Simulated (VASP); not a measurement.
# GaN (F-43m) in VASP: single point with BLYP

Aim: the single point of GaN with BLYP.

Program: VASP 6.6.1. These are calculated values, not measurements. Logs are shortened: lines on timing, memory, paths and dates and some standing lists are left out, and cuts for length are marked.

**1. The cell of the first run**

It takes space group F-43m (No. 216, cubic). The conventional cell has a = 4.507 Å, b = 4.507 Å, c = 4.507 Å, α = 90.00°, β = 90.00°, γ = 90.00°. Within 2.6 Å of Ga (site symmetry -43m) lie 4 N at 1.95 Å. N (site symmetry -43m) has 4 Ga at 1.95 Å within 2.6 Å.

**2. Single point, BLYP**

Input file INCAR:

```
SYSTEM = GaN
PREC = Accurate
ENCUT = 1330
EDIFF = 1E-6
ISMEAR = -1
SIGMA = 0.27211386245988
LREAL = .FALSE.
LASPH = .TRUE.
NELM = 120
ALGO = Normal
ISIF = 2
LWAVE = .FALSE.
LCHARG = .TRUE.
GGA = B5
ALDAX = 1.0
AGGAX = 1.0
AGGAC = 1.0
ALDAC = 0.0
LELF = .TRUE.
LVHAR = .TRUE.
NBANDS = 16
GGA_COMPAT = .FALSE.
```

Input file KPOINTS:

```
Automatic mesh
0
G
  5 5 5
  0 0 0
```

Input file POSCAR:

```
GaN
1.0
    0.0000000000      2.2535006075      2.2535006075
    2.2535006075      0.0000000000      2.2535006075
    2.2535006075      2.2535006075      0.0000000000
Ga N
1 1
Direct
    0.0000000000      0.0000000000      0.0000000000
    0.7500000000      0.7500000000      0.7500000000
```

Potentials or basis: VASP PAW PBE potentials, release 64 (Ga_d, N_h).

Run with:

```
$ cat potpaw_PBE.64/Ga_d/POTCAR potpaw_PBE.64/N_h/POTCAR > POTCAR
$ mpirun -np 1 vasp_std > vasp.out
```

OUTCAR:

```text
SYSTEM = GaN
   PREC = Accurate
   ENCUT = 1330
   EDIFF = 1E-6
   ISMEAR = -1
   LREAL = .FALSE.
   LASPH = .TRUE.
   NELM = 120
   ISIF = 2
   GGA = B5

 ion  position               nearest neighbor table
   1  0.000  0.000  0.000-   2 1.95   2 1.95   2 1.95   2 1.95
   2  0.750  0.750  0.750-   1 1.95   1 1.95   1 1.95   1 1.95

  LATTYP: Found a face centered cubic cell.
 ALAT       =     4.5070012150

  Lattice vectors:

 A1 = (   0.0000000000,   2.2535006075,   2.2535006075)
 A2 = (   2.2535006075,   0.0000000000,   2.2535006075)
 A3 = (   2.2535006075,   2.2535006075,   0.0000000000)

Analysis of symmetry for initial positions (statically):
=====================================================================
 Subroutine PRICEL returns:
 Original cell was already a primitive cell.

 Routine SETGRP: Setting up the symmetry group for a
 face centered cubic supercell.

 Subroutine GETGRP returns: Found 24 space group operations
 (whereof 24 operations were pure point group operations)
 out of a pool of 48 trial point group operations.

The static configuration has the point symmetry T_d .

Analysis of symmetry for dynamics (positions and initial velocities):
=====================================================================
 Subroutine PRICEL returns:
 Original cell was already a primitive cell.

 Routine SETGRP: Setting up the symmetry group for a
 face centered cubic supercell.

 Subroutine GETGRP returns: Found 24 space group operations
 (whereof 24 operations were pure point group operations)
 out of a pool of 48 trial point group operations.

The dynamic configuration has the point symmetry T_d .

 Subroutine INISYM returns: Found 24 space group operations
 (whereof 24 operations are pure point group operations),
 and found     1 'primitive' translations

----------------------------------------------------------------------------------------

                                     Primitive cell

  volume of cell :      22.8877

  direct lattice vectors                    reciprocal lattice vectors
     0.000000000  2.253500607  2.253500607    -0.221877020  0.221877020  0.221877020
     2.253500607  0.000000000  2.253500607     0.221877020 -0.221877020  0.221877020
     2.253500607  2.253500607  0.000000000     0.221877020  0.221877020 -0.221877020

  length of vectors
     3.186931122  3.186931122  3.186931122     0.384302272  0.384302272  0.384302272

  position of ions in fractional coordinates (direct lattice)
     0.000000000  0.000000000  0.000000000
     0.750000000  0.750000000  0.750000000

  ion indices of the primitive-cell ions
   primitive index   ion index
                 1           1
                 2           2

----------------------------------------------------------------------------------------

 KPOINTS: Automatic mesh

Automatic generation of k-mesh.
 Grid dimensions read from file:
 generate k-points for:    5    5    5

 Generating k-lattice:

  Cartesian coordinates                     Fractional coordinates (reciprocal lattice)
    -0.044375404  0.044375404  0.044375404     0.200000000  0.000000000  0.000000000
     0.044375404 -0.044375404  0.044375404     0.000000000  0.200000000  0.000000000
     0.044375404  0.044375404 -0.044375404     0.000000000  0.000000000  0.200000000

  Length of vectors
     0.076860454  0.076860454  0.076860454

  Shift w.r.t. Gamma in fractional coordinates (k-lattice)
     0.000000000  0.000000000  0.000000000

 Subroutine IBZKPT returns following result:
 ===========================================

 Found     10 irreducible k-points:

 Following reciprocal coordinates:
            Coordinates               Weight
  0.000000  0.000000  0.000000      1.000000
  0.200000  0.000000  0.000000      8.000000
  0.400000  0.000000  0.000000      8.000000
  0.200000  0.200000  0.000000      6.000000
  0.400000  0.200000  0.000000     24.000000
 -0.400000  0.200000  0.000000     24.000000
 -0.200000  0.200000  0.000000     12.000000
  0.400000  0.400000  0.000000      6.000000
 -0.400000  0.400000  0.000000     12.000000
 -0.400000  0.400000  0.200000     24.000000
   k-points           NKPTS =     10   k-points in BZ     NKDIM =     10   number of bands    NBANDS=     16
   number of dos      NEDOS =    301   number of ions     NIONS =      2
   total plane-waves  NPLWV =  64000
   dimension x,y,z NGX =    40 NGY =   40 NGZ =   40
   dimension x,y,z NGXF=    80 NGYF=   80 NGZF=   80
   ions per type =               1   1
   NGX,Y,Z   is equivalent  to a cutoff of  20.87, 20.87, 20.87 a.u.
   NGXF,Y,Z  is equivalent  to a cutoff of  41.73, 41.73, 41.73 a.u.
 SYSTEM =  GaN
   PREC   = accura    normal or accurate (medium, high low for compatibility)
   ISTART =      0    job   : 0-new  1-cont  2-samecut
   ICHARG =      2    charge: 1-file 2-atom 10-const
   ISPIN  =      1    spin polarized calculation?
   LNONCOLLINEAR =      F non collinear calculations
   LSORBIT =      F    spin-orbit coupling
   LASPH  =      T    aspherical Exc in radial PAW
   ENCUT  = 1330.0 eV  97.75 Ry    9.89 a.u.   9.48  9.48  9.48*2*pi/ulx,y,z
   NELM   =    120;   NELMIN=  2; NELMDL= -5     # of ELM steps
   EDIFF  = 0.1E-05   stopping-criterion for ELM
   LREAL  =      F    real-space projection
   EDIFFG = 0.1E-04   stopping-criterion for IOM
   NSW    =      0    number of steps for IOM
   IBRION =     -1    ionic relax: 0-MD 1-quasi-New 2-CG
   NFREE  =      0    steps in history (QN), initial steepest desc. (CG)
   ISIF   =      2    stress and relaxation
   ISYM   =      2    0-nonsym 1-usesym 2-fastsym
   POTIM  = 0.5000    time-step for ionic-motion
   TEBEG  =    0.0;   TEEND  =   0.0 temperature during run
   PSTRESS=    0.0 pullay stress
   NELECT =      18.0000    total number of electrons
   NUPDOWN=      -1.0000    fix difference up-down
   EMIN   =  10.00;   EMAX   =-10.00  energy-range for DOS
   EFERMI =   0.00;   METHOD = LEGACY
   ISMEAR =    -1;   SIGMA  =   0.27  broadening in eV -4-tet -1-fermi 0-gaus
   EFERMI_NEDOS =   21; number of points for ismear=-14 and -15
   IALGO  =     38    algorithm
   IMIX   =      4    mixing-type and parameters
     AMIX     =   0.40;   BMIX     =  1.00
     AMIX_MAG =   1.60;   BMIX_MAG =  1.00
  volume/ion in A,a.u.               =      11.44        77.23
  Fermi-wavevector in a.u.,A,eV,Ry     =   1.511117  2.855596 31.068543  2.283473
  Thomas-Fermi vector in A             =   2.621216
   LORBIT       =      0    0 simple, 1 ext, 2 COOP (PROOUT), +10 PAW based schemes
   GGA     = B5    functional components
   LHFCALC =     F    Hartree Fock is set to
   AEXX    =    0.0000 exact exchange contribution
   IVDW    =     0    specifies the selected vdW correction
   LEPSILON=     F    determine dielectric tensor
   LRPA    =     F    only Hartree local field effects (RPA)
 non-spin polarized calculation
  energy-cutoff  :     1330.00
  volume of cell :       22.89
 maximum number of plane-waves:      2565
 NGX is ok and might be reduce to    40

 number of electron      17.9999999 magnetization

 Free energy of the ion-electron system (eV)
  ---------------------------------------------------
  ext. energy  EPLUGINS =         0.00000000
  ---------------------------------------------------
  free energy    TOTEN  =       -10.96267246 eV

  energy without entropy =      -10.95801966  energy(sigma->0) =      -10.96034606

 E-fermi :   7.2149     XC(G=0): -11.1152

 val. band max:        5.9913787549   @ k =   0.0000   0.0000   0.0000
 cond. band min:       7.8004355148   @ k =   0.0000   0.0000   0.0000
 fundamental gap:      1.8090567598
 Fermi energy:         7.2149194353

 k-point     1 :       0.0000    0.0000    0.0000
  band No.  band energies     occupation
      1      -9.8604      2.00000
      2      -7.5674      2.00000
      3      -7.5674      2.00000
      4      -7.5674      2.00000
      5      -7.2535      2.00000
      6      -7.2535      2.00000
[... 8 lines left out ...]
     15      25.0778      0.00000
     16      25.0778      0.00000

 k-point     2 :       0.2000    0.0000    0.0000
  band No.  band energies     occupation
      1      -9.4919      2.00000
      2      -7.5229      2.00000
      3      -7.5229      2.00000
      4      -7.3478      2.00000
      5      -7.2534      2.00000
      6      -7.2534      2.00000
[... 8 lines left out ...]
     15      22.9883      0.00000
     16      22.9883      0.00000

 k-point     3 :       0.4000    0.0000    0.0000
  band No.  band energies     occupation
      1      -9.0772      2.00000
      2      -7.4832      2.00000
      3      -7.4832      2.00000
      4      -7.2177      2.00000
      5      -7.2177      2.00000
      6      -6.2987      2.00000
[... 8 lines left out ...]
     15      24.7903      0.00000
     16      24.7903      0.00000

 k-point     4 :       0.2000    0.2000    0.0000
  band No.  band energies     occupation
      1      -9.3800      2.00000
      2      -7.4723      2.00000
      3      -7.4723      2.00000
      4      -7.4065      2.00000
      5      -7.2272      2.00000
      6      -7.2148      2.00000
[... 8 lines left out ...]
     15      26.9889      0.00000
     16      27.7672      0.00000

 k-point     5 :       0.4000    0.2000    0.0000
  band No.  band energies     occupation
      1      -9.0347      2.00000
      2      -7.4554      2.00000
      3      -7.4093      2.00000
      4      -7.3323      2.00000
      5      -7.2020      2.00000
      6      -6.4108      2.00000
[... 8 lines left out ...]
     15      26.5347      0.00000
     16      27.0205      0.00000

 k-point     6 :      -0.4000    0.2000    0.0000
  band No.  band energies     occupation
      1      -8.9609      2.00000
      2      -7.4691      2.00000
      3      -7.4107      2.00000
      4      -7.2631      2.00000
      5      -7.2264      2.00000
      6      -5.6985      2.00000
[... 8 lines left out ...]
     15      24.7968      0.00000
     16      26.5223      0.00000

 k-point     7 :      -0.2000    0.2000    0.0000
  band No.  band energies     occupation
      1      -9.1446      2.00000
      2      -7.4785      2.00000
      3      -7.4648      2.00000
      4      -7.2750      2.00000
      5      -7.2619      2.00000
      6      -6.7471      2.00000
[... 8 lines left out ...]
     15      23.4941      0.00000
     16      26.7606      0.00000

 k-point     8 :       0.4000    0.4000    0.0000
  band No.  band energies     occupation
      1      -8.9226      2.00000
      2      -7.4611      2.00000
      3      -7.3001      2.00000
      4      -7.3001      2.00000
      5      -7.1847      2.00000
      6      -5.9311      2.00000
[... 8 lines left out ...]
     15      28.2663      0.00000
     16      29.6564      0.00000

 k-point     9 :      -0.4000    0.4000    0.0000
  band No.  band energies     occupation
      1      -8.8895      2.00000
      2      -7.4529      2.00000
      3      -7.3115      2.00000
      4      -7.2985      2.00000
      5      -7.2033      2.00000
      6      -5.3435      2.00000
[... 8 lines left out ...]
     15      27.8056      0.00000
     16      28.8438      0.00000

 k-point    10 :      -0.4000    0.4000    0.2000
  band No.  band energies     occupation
      1      -8.9091      2.00000
      2      -7.4284      2.00000
      3      -7.3956      2.00000
      4      -7.2757      2.00000
      5      -7.2254      2.00000
      6      -5.5121      2.00000
[... 8 lines left out ...]
     15      25.6512      0.00000
     16      29.2559      0.00000

------------------------ aborting loop because EDIFF is reached ----------------------------------------

  FORCE on cell =-STRESS in cart. coord.  units (eV):
  Direction    XX          YY          ZZ          XY          YZ          ZX
  --------------------------------------------------------------------------------------
  -------------------------------------------------------------------------------------
  Total        1.7239452      1.7239452      1.7239452     -0.0000000      0.0000000     -0.0000000
  in kB      120.6788087    120.6788087    120.6788087     -0.0000000      0.0000000     -0.0000000
  external PRESSURE =     120.6788087 kB  Pullay stress =       0.0000000 kB

 VOLUME and BASIS-vectors are now :
 -----------------------------------------------------------------------------
  energy-cutoff  :     1330.00
  volume of cell :       22.89
      direct lattice vectors                 reciprocal lattice vectors
     0.000000000  2.253500607  2.253500607    -0.221877020  0.221877020  0.221877020
     2.253500607  0.000000000  2.253500607     0.221877020 -0.221877020  0.221877020
     2.253500607  2.253500607  0.000000000     0.221877020  0.221877020 -0.221877020

 POSITION                                       TOTAL-FORCE (eV/Angst)
 -----------------------------------------------------------------------------------
      0.00000      0.00000      0.00000         0.000000      0.000000      0.000000
      3.38025      3.38025      3.38025        -0.000000     -0.000000     -0.000000
 -----------------------------------------------------------------------------------
    total drift:                                0.000000      0.000000      0.000000

  FREE ENERGIE OF THE ION-ELECTRON SYSTEM (eV)
  ---------------------------------------------------
  free  energy   TOTEN  =       -10.9626724618 eV

  energy  without entropy=      -10.9580196616  energy(sigma->0) =      -10.96034606
```

Run time: 32 s. Hardware: 1 thread of Intel Xeon Platinum 8259CL at 2.50GHz (Skylake/Cascade Lake), shared host; peak memory 0.24 GiB.

What came out:

* Free energy: -10.9627 eV
* Pressure: 12.1 GPa
* Band gap on the k mesh: 1.81 eV

Caveat: the k points lie up to 0.48 Å⁻¹ apart; so wide a smearing shifts energies and pressures; the PAW data sets were made with another functional, which shifts forces and pressure a little.
